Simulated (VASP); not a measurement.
# TiO2 (C2/c) in VASP: a series of runs

Runs on TiO2. Level: LDA. Tasks: single point.

Program: VASP 6.6.1. These are calculated values, not measurements. Logs are shortened: lines on timing, memory, paths and dates and some standing lists are left out, and cuts for length are marked.

## (1) The cell of the first run

The typed cell holds 6 atoms: a = 3.684 Å, b = 3.684 Å, c = 5.379 Å, α = 109.39°, β = 109.39°, γ = 91.74°.

## (2) Single point, LDA (strain -0.0300 x Voigt [1, 0, 0, 0, 0, 0])

The input, INCAR:

```
SYSTEM = TiO2
  PREC = Accurate
  ENCUT = 600
  EDIFF = 1E-6
  ISMEAR = 0
  SIGMA = 0.05
  LREAL = .False.
  LASPH = .True.
  NELM = 120
  ALGO = Normal
  ISIF = 2
  LWAVE = .False.
  LCHARG = .True.
  LELF = .True.
  LVHAR = .True.
  NBANDS = 33
  GGA_COMPAT = .False.
```

The input, KPOINTS:

```
Automatic mesh
0
Gamma
  8 8 6
  0 0 0
```

The input, POSCAR:

```
TiO2
1.0
    2.5646510391     -2.6439844221     -0.0194580017
    2.5646510391      2.6439844221     -0.0194580017
   -2.5293920909      0.0000000000      4.7475905479
Ti O
2 4
Direct
    0.1250838811      0.8749161189      0.2500000000
    0.8749161189      0.1250838811      0.7500000000
    0.3329229847      0.0831208130      0.6659429413
    0.6670770153      0.9168791870      0.3340570587
    0.9168791870      0.6670770153      0.8340570587
    0.0831208130      0.3329229847      0.1659429413
```

Potentials or basis: VASP PAW LDA potentials, release 64 (Ti_sv, O).

Launch:

```console
$ cat potpaw_LDA.64/Ti_sv/POTCAR potpaw_LDA.64/O/POTCAR > POTCAR
$ mpirun -np 1 vasp_std > vasp.out
```

OUTCAR:

```text
SYSTEM = TiO2
   PREC = Accurate
   ENCUT = 600
   EDIFF = 1E-6
   ISMEAR = 0
   LREAL = .False.
   LASPH = .True.
   NELM = 120
   ISIF = 2

 ion  position               nearest neighbor table
   1  0.125  0.875  0.250-   4 1.88   6 1.88   6 1.88   4 1.88   3 1.97   5 1.97
   2  0.875  0.125  0.750-   5 1.88   3 1.88   5 1.88   3 1.88   6 1.97   4 1.97
   3  0.333  0.083  0.666-   2 1.88   2 1.88   1 1.97
   4  0.667  0.917  0.334-   1 1.88   1 1.88   2 1.97
   5  0.917  0.667  0.834-   2 1.88   2 1.88   1 1.97
   6  0.083  0.333  0.166-   1 1.88   1 1.88   2 1.97

  Warning from LATTYP: Got some problem with cell dimensions!
  Tried to take original basis but could not verify dimensions!
  LATTYP: Found a base centered monoclinic cell.
 ALAT       =     5.1294497039
 B/A-ratio  =     1.0309037323
 C/A-ratio  =     1.0486053207
 COS(beta)  =    -0.4767097905

  Lattice vectors:

 A1 = (  -2.5646510391,   2.6439844221,   0.0194580017)
 A2 = (  -2.5646510391,  -2.6439844221,   0.0194580017)
 A3 = (   2.5999099873,   0.0000000000,   4.7086745445)

Analysis of symmetry for initial positions (statically):
=====================================================================
 Subroutine PRICEL returns:
 Original cell was already a primitive cell.

 Routine SETGRP: Setting up the symmetry group for a
 base centered monoclinic supercell.

 Subroutine GETGRP returns: Found  4 space group operations
 (whereof  2 operations were pure point group operations)
 out of a pool of  4 trial point group operations.

The static configuration has the point symmetry S_2 .
 The point group associated with its full space group is C_2h.

Analysis of symmetry for dynamics (positions and initial velocities):
=====================================================================
 Subroutine PRICEL returns:
 Original cell was already a primitive cell.

 Routine SETGRP: Setting up the symmetry group for a
 base centered monoclinic supercell.

 Subroutine GETGRP returns: Found  4 space group operations
 (whereof  2 operations were pure point group operations)
 out of a pool of  4 trial point group operations.

The dynamic configuration has the point symmetry S_2 .
 The point group associated with its full space group is C_2h.

 Subroutine INISYM returns: Found  4 space group operations
 (whereof  2 operations are pure point group operations),
 and found     1 'primitive' translations

----------------------------------------------------------------------------------------

                                     Primitive cell

  volume of cell :      64.1256

  direct lattice vectors                    reciprocal lattice vectors
     2.564651039 -2.643984422 -0.019458002     0.195749547 -0.189108527  0.104290240
     2.564651039  2.643984422 -0.019458002     0.195749547  0.189108527  0.104290240
    -2.529392091  0.000000000  4.747590548     0.001604559  0.000000000  0.211488027

  length of vectors
     3.683540035  3.683540035  5.379353154     0.291472768  0.291472768  0.211494114

  position of ions in fractional coordinates (direct lattice)
     0.125083881  0.874916119  0.250000000
     0.874916119  0.125083881  0.750000000
     0.332922985  0.083120813  0.665942941
     0.667077015  0.916879187  0.334057059
     0.916879187  0.667077015  0.834057059
     0.083120813  0.332922985  0.165942941

  ion indices of the primitive-cell ions
   primitive index   ion index
                 1           1
                 2           2
                 3           3
                 4           4
                 5           5
                 6           6

----------------------------------------------------------------------------------------

 KPOINTS: Automatic mesh

Automatic generation of k-mesh.
 Grid dimensions read from file:
 generate k-points for:    8    8    6

 Generating k-lattice:

  Cartesian coordinates                     Fractional coordinates (reciprocal lattice)
     0.024468693 -0.023638566  0.013036280     0.125000000  0.000000000  0.000000000
     0.024468693  0.023638566  0.013036280     0.000000000  0.125000000  0.000000000
     0.000267427  0.000000000  0.035248005     0.000000000  0.000000000  0.166666667

  Length of vectors
     0.036434096  0.036434096  0.035249019

  Shift w.r.t. Gamma in fractional coordinates (k-lattice)
     0.000000000  0.000000000  0.000000000

 Subroutine IBZKPT returns following result:
 ===========================================

 Found    114 irreducible k-points:

 Following reciprocal coordinates:
            Coordinates               Weight
  0.000000  0.000000  0.000000      1.000000
  0.125000 -0.000000  0.000000      4.000000
  0.250000 -0.000000  0.000000      4.000000
  0.375000 -0.000000 -0.000000      4.000000
  0.500000 -0.000000  0.000000      2.000000
  0.125000  0.125000  0.000000      2.000000
[... 16 lines left out ...]
  0.125000  0.000000  0.166667      4.000000
  0.250000 -0.000000  0.166667      4.000000
 [... further k-points ...]
   k-points           NKPTS =    114   k-points in BZ     NKDIM =    114   number of bands    NBANDS=     33
   number of dos      NEDOS =    301   number of ions     NIONS =      6
   total plane-waves  NPLWV =  43200
   dimension x,y,z NGX =    30 NGY =   30 NGZ =   48
   dimension x,y,z NGXF=    60 NGYF=   60 NGZF=   96
   ions per type =               2   4
   NGX,Y,Z   is equivalent  to a cutoff of  13.54, 13.54, 14.83 a.u.
   NGXF,Y,Z  is equivalent  to a cutoff of  27.08, 27.08, 29.67 a.u.
 SYSTEM =  TiO2
   PREC   = accura    normal or accurate (medium, high low for compatibility)
   ISTART =      0    job   : 0-new  1-cont  2-samecut
   ICHARG =      2    charge: 1-file 2-atom 10-const
   ISPIN  =      1    spin polarized calculation?
   LNONCOLLINEAR =      F non collinear calculations
   LSORBIT =      F    spin-orbit coupling
   LASPH  =      T    aspherical Exc in radial PAW
   ENCUT  =  600.0 eV  44.10 Ry    6.64 a.u.   7.36  7.36 10.74*2*pi/ulx,y,z
   NELM   =    120;   NELMIN=  2; NELMDL= -5     # of ELM steps
   EDIFF  = 0.1E-05   stopping-criterion for ELM
   LREAL  =      F    real-space projection
   EDIFFG = 0.1E-04   stopping-criterion for IOM
   NSW    =      0    number of steps for IOM
   IBRION =     -1    ionic relax: 0-MD 1-quasi-New 2-CG
   NFREE  =      0    steps in history (QN), initial steepest desc. (CG)
   ISIF   =      2    stress and relaxation
   ISYM   =      2    0-nonsym 1-usesym 2-fastsym
   POTIM  = 0.5000    time-step for ionic-motion
   TEBEG  =    0.0;   TEEND  =   0.0 temperature during run
   PSTRESS=    0.0 pullay stress
   NELECT =      48.0000    total number of electrons
   NUPDOWN=      -1.0000    fix difference up-down
   EMIN   =  10.00;   EMAX   =-10.00  energy-range for DOS
   EFERMI =   0.00;   METHOD = LEGACY
   ISMEAR =     0;   SIGMA  =   0.05  broadening in eV -4-tet -1-fermi 0-gaus
   EFERMI_NEDOS =   21; number of points for ismear=-14 and -15
   IALGO  =     38    algorithm
   IMIX   =      4    mixing-type and parameters
     AMIX     =   0.40;   BMIX     =  1.00
     AMIX_MAG =   1.60;   BMIX_MAG =  1.00
  volume/ion in A,a.u.               =      10.69        72.12
  Fermi-wavevector in a.u.,A,eV,Ry     =   1.486431  2.808947 30.061765  2.209477
  Thomas-Fermi vector in A             =   2.599718
   LORBIT       =      0    0 simple, 1 ext, 2 COOP (PROOUT), +10 PAW based schemes
   GGA     = CA    functional components
   LHFCALC =     F    Hartree Fock is set to
   AEXX    =    0.0000 exact exchange contribution
   IVDW    =     0    specifies the selected vdW correction
   LEPSILON=     F    determine dielectric tensor
   LRPA    =     F    only Hartree local field effects (RPA)
 non-spin polarized calculation
 Gauss-broadening in eV      SIGMA  =   0.05
  energy-cutoff  :      600.00
  volume of cell :       64.13
 maximum number of plane-waves:      2169
 NGX is ok and might be reduce to    30

 number of electron      47.9999983 magnetization

 Free energy of the ion-electron system (eV)
  ---------------------------------------------------
  ext. energy  EPLUGINS =         0.00000000
  ---------------------------------------------------
  free energy    TOTEN  =       -58.75983967 eV

  energy without entropy =      -58.75983967  energy(sigma->0) =      -58.75983967

 E-fermi :   4.0718     XC(G=0): -11.6536

 val. band max:        3.6859936249   @ k =  -0.3750   0.3750   0.0000
 cond. band min:       5.8369237201   @ k =   0.0000   0.0000   0.0000
 fundamental gap:      2.1509300953
 Fermi energy:         4.0717544822

 k-point     1 :       0.0000    0.0000    0.0000
  band No.  band energies     occupation
      1     -51.7452      2.00000
      2     -51.6646      2.00000
      3     -28.7090      2.00000
      4     -28.4222      2.00000
      5     -28.4169      2.00000
      6     -28.3342      2.00000
[... 25 lines left out ...]
     32       9.4378      0.00000
     33      10.0581      0.00000

 k-point     2 :       0.1250   -0.0000    0.0000
  band No.  band energies     occupation
      1     -51.7424      2.00000
      2     -51.6664      2.00000
      3     -28.7038      2.00000
      4     -28.4461      2.00000
      5     -28.4210      2.00000
      6     -28.3444      2.00000
[... 25 lines left out ...]
     32       9.7793      0.00000
     33      10.0573      0.00000
[... 754 lines left out ...]
     32       9.9156      0.00000
     33       9.9310      0.00000

 k-point    24 :       0.2500   -0.0000    0.1667
  band No.  band energies     occupation
      1     -51.7246      2.00000
      2     -51.6817      2.00000
      3     -28.6365      2.00000
      4     -28.5254      2.00000
      5     -28.4356      2.00000
      6     -28.3594      2.00000
[... 25 lines left out ...]
     32      10.1599      0.00000
     33      10.3707      0.00000

 [... further k-points ...]

------------------------ aborting loop because EDIFF is reached ----------------------------------------

  FORCE on cell =-STRESS in cart. coord.  units (eV):
  Direction    XX          YY          ZZ          XY          YZ          ZX
  --------------------------------------------------------------------------------------
  -------------------------------------------------------------------------------------
  Total        4.8412611      3.4205030      2.2807623      0.0000000      0.0000000     -0.0015386
  in kB      120.9588656     85.4612372     56.9848260      0.0000000      0.0000000     -0.0384429
  external PRESSURE =      87.8016429 kB  Pullay stress =       0.0000000 kB

 VOLUME and BASIS-vectors are now :
 -----------------------------------------------------------------------------
  energy-cutoff  :      600.00
  volume of cell :       64.13
      direct lattice vectors                 reciprocal lattice vectors
     2.564651039 -2.643984422 -0.019458002     0.195749547 -0.189108527  0.104290240
     2.564651039  2.643984422 -0.019458002     0.195749547  0.189108527  0.104290240
    -2.529392091  0.000000000  4.747590548     0.001604559  0.000000000  0.211488027

 POSITION                                       TOTAL-FORCE (eV/Angst)
 -----------------------------------------------------------------------------------
      1.93230      1.98254      1.16744         0.000000      0.003357     -0.000000
      0.66761     -1.98254      3.54123         0.000000     -0.003357      0.000000
     -0.61742     -0.66047      3.15353         0.000419     -0.002033     -0.027397
      3.21733      0.66047      1.55515        -0.000419      0.002033      0.027397
      1.95264     -0.66047      3.92894        -0.000419     -0.002033      0.027397
      0.64727      0.66047      0.77973         0.000419      0.002033     -0.027397
 -----------------------------------------------------------------------------------
    total drift:                                0.000000      0.000000     -0.000000

  FREE ENERGIE OF THE ION-ELECTRON SYSTEM (eV)
  ---------------------------------------------------
  free  energy   TOTEN  =       -58.7598396706 eV

  energy  without entropy=      -58.7598396706  energy(sigma->0) =      -58.75983967
```

Run time: 6.5 min. Hardware: 1 thread of Oxide Virtual Turin-like, shared host; peak memory 0.3 GiB.

Results:

```
Free energy            : -58.7598 eV
Pressure               : 8.8 GPa
Largest force          : 0.027 eV/Å
Band gap on the k mesh : 2.15 eV (least direct gap 2.48 eV)
```

Forces in eV/Å, atoms in the order of the input:
```
Ti   0.000  0.003  0.000
Ti   0.000 -0.003  0.000
O    0.000 -0.002 -0.027
O    0.000  0.002  0.027
O    0.000 -0.002  0.027
O    0.000  0.002 -0.027
```

Stress tensor (GPa, compression positive):
```
12.10  0.00  0.00
 0.00  8.55  0.00
 0.00  0.00  5.70
```

Levels at points of the mesh, in eV from the valence-band top:
```csv
k point,band 22,band 23,band 24,band 25,band 26,band 27
"(0.00, 0.00, 0.00)",-0.77,-0.67,-0.41,2.15,2.95,4.26
"(0.50, 0.00, 0.00)",-1.10,-0.82,-0.69,3.44,3.78,3.80
"(0.50, 0.50, 0.00)",-2.28,-0.04,-0.04,3.48,3.48,4.08
"(0.00, 0.00, 0.50)",-1.31,-0.11,-0.11,2.53,2.53,4.04
"(0.50, 0.00, 0.50)",-1.10,-0.82,-0.69,3.44,3.79,3.80
"(0.50, 0.50, 0.50)",-2.28,-0.03,-0.03,3.55,3.55,4.06
```

Caveat: the cell differs from its parent crystal (strain -0.0300 x Voigt [1, 0, 0, 0, 0, 0]); the stress differs along the axes, from 6 to 12 GPa. A k mesh can miss the band edges.

## (3) Single point, LDA (strain -0.0150 x Voigt [1, 0, 0, 0, 0, 0])

The input, INCAR:

```
  ALGO = Normal
  EDIFF = 1E-6
  ENCUT = 600
  GGA = CA
  GGA_COMPAT = F
  ISIF = 2
  ISMEAR = 0
  LASPH = T
  LCHARG = F
  LREAL = F
  LWAVE = F
  NBANDS = 33
  NELM = 120
  PREC = Accurate
  SIGMA = 0.05
```

The input, KPOINTS:

```
k-points
0
Gamma
  8 8 6
```

POSCAR, as its differences from that of step 2:

```diff
@@ -2,5 +2,5 @@
 1.0
-    2.5646510391     -2.6439844221     -0.0194580017
-    2.5646510391      2.6439844221     -0.0194580017
-   -2.5293920909      0.0000000000      4.7475905479
+    2.6043105912     -2.6439844221     -0.0194580017
+    2.6043105912      2.6439844221     -0.0194580017
+   -2.5685064016      0.0000000000      4.7475905479
 Ti O
```

Potentials or basis: VASP PAW LDA potentials, release 64 (Ti_sv, O).

Launch:

```console
$ cat potpaw_LDA.64/Ti_sv/POTCAR potpaw_LDA.64/O/POTCAR > POTCAR
$ mpirun -np 1 vasp_std > vasp.out
```

Wall time 6.6 min (1 thread of Oxide Virtual Turin-like, shared host); peak memory 0.3 GiB.

The run converged. Its results:

* Free energy: -58.8196 eV
* Pressure: 4.8 GPa
* Largest force: 0.009 eV/Å
* Band gap on the k mesh: 2.13 eV (least direct gap 2.45 eV)

Forces in eV/Å, atoms in the order of the input:
```
Ti   0.000  0.002  0.000
Ti   0.000 -0.002  0.000
O    0.000 -0.001  0.009
O    0.000  0.001 -0.009
O    0.000 -0.001 -0.009
O    0.000  0.001  0.009
```

Stress tensor (GPa, compression positive):
```
 6.38  0.00 -0.01
 0.00  4.59  0.00
-0.01  0.00  3.31
```

Levels at points of the mesh, in eV from the valence-band top:
| k point | band 20 | band 21 | band 22 | band 23 | band 24 | band 25 | band 26 | band 27 | band 28 | band 29 |
| --- | --- | --- | --- | --- | --- | --- | --- | --- | --- | --- |
| (0.00, 0.00, 0.00) | -0.80 | -0.77 | -0.75 | -0.57 | -0.44 | 2.13 | 2.93 | 4.20 | 4.21 | 4.23 |
| (0.50, 0.00, 0.00) | -2.11 | -2.04 | -1.04 | -0.80 | -0.65 | 3.38 | 3.73 | 3.73 | 3.84 | 4.54 |
| (0.50, 0.50, 0.00) | -2.79 | -2.21 | -2.21 | -0.02 | -0.02 | 3.46 | 3.46 | 4.02 | 4.03 | 5.23 |
| (0.00, 0.00, 0.50) | -1.40 | -1.28 | -1.28 | -0.09 | -0.09 | 2.52 | 2.52 | 3.97 | 3.97 | 4.48 |
| (0.50, 0.00, 0.50) | -2.11 | -2.04 | -1.04 | -0.80 | -0.65 | 3.38 | 3.73 | 3.74 | 3.84 | 4.54 |
| (0.50, 0.50, 0.50) | -2.77 | -2.21 | -2.21 | -0.02 | -0.02 | 3.49 | 3.49 | 4.01 | 4.01 | 5.22 |

Caveat: the cell differs from its parent crystal (strain -0.0150 x Voigt [1, 0, 0, 0, 0, 0]); the cell stands under pressure.
